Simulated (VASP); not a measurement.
Write the native input for VASP 6.6.1 that does the following.

```
Task                   : relaxation of cell and atoms
Functional             : PBE
Potentials or basis    : VASP PAW PBE potentials, release 64 (In_d, Ga_d, As_d)
Cutoff                 : 510 eV
k mesh                 : 4 × 4 × 4
Occupations            : gaussian, width 0.1 eV
Spin                   : no spin polarisation
Dipole correction      : no
Further INCAR settings : ALGO = Normal; EDIFF = 1e-07; IBRION = 2; EDIFFG = -0.04; NSW = 90; ISIF = 3
```

The structure of InGa3As2 lies in POSCAR:

```
InGa3As2
1.0
    4.6718429500      0.0000000000      0.0000000000
    0.0000000000      4.6718429500      0.0000000000
    0.0000000000      0.0000000000      6.8874577500
In Ga As
1 3 2
Direct
    0.5000000000      0.5000000000      0.0000000000
    0.0000000000      0.5000000000      0.5000000000
    0.5000000000      0.0000000000      0.5000000000
    0.0000000000      0.0000000000      0.5000000000
    0.5000000000      0.5000000000      0.2751395400
    0.5000000000      0.5000000000      0.7248604600
```

The cell was generated, and may not be a known phase.

These files were run (other wordings do the same):

INCAR

```
SYSTEM = InGa3As2
PREC     = Accurate       ! precision mode
ENCUT    = 510            ! plane-wave cutoff, eV
EDIFF    = 1E-7           ! SCF threshold, eV
ISMEAR   = 0              ! smearing method
SIGMA    = 0.1            ! smearing width, eV
LREAL    = .FALSE.        ! projectors in reciprocal space
LASPH    = .TRUE.         ! aspherical terms in the spheres
NELM     = 120            ! most SCF steps
ALGO     = Normal         ! electronic algorithm
ISIF     = 3              ! what is computed and relaxed
LWAVE    = .FALSE.        ! write WAVECAR
LCHARG   = .FALSE.        ! write CHGCAR
GGA      = PE             ! functional
IBRION   = 2              ! ionic algorithm
NSW      = 90             ! ionic steps
EDIFFG   = -0.04          ! ionic threshold
GGA_COMPAT= .FALSE.      
NELMIN   = 4
```

KPOINTS

```
regular mesh
0
G
  4 4 4
  0 0 0
```

Potentials or basis: VASP PAW PBE potentials, release 64 (In_d, Ga_d, As_d).

Command:

```bash
$ cat potpaw_PBE.64/In_d/POTCAR potpaw_PBE.64/Ga_d/POTCAR potpaw_PBE.64/As_d/POTCAR > POTCAR
$ mpirun -np 1 vasp_std > vasp.out
```

Results of the run:

```yaml
Relaxed_volume: 35.67 Å³/atom
Relaxed_cell: a = 5.120 Å, b = 5.120 Å, c = 8.166 Å, α = 90.00°, β = 90.00°, γ = 90.00°
Space_group_after_relaxing_to_0.1_Å: P4/mmm (No. 123)
Energy_gained_by_relaxing: 1501.1 meV/atom
Ionic_steps: 12
Pressure_after_relaxing: -0.1 GPa
Largest_force_after_relaxing: 0.004 eV/Å
Band_gap_on_the_k_mesh: zero (bands 41 and 42 overlap by 1.33 eV)
```

Caveat: the volume moved by over 15 % at a fixed basis, so the end points are rough; spin-orbit coupling is left out, which moves the levels of the heavy elements.

Wall time 20 min on 1 thread of Intel(R) Xeon(R) Platinum 8375C CPU @ 2.90GHz (Ice Lake) (shared host), peak memory 0.33 GiB.
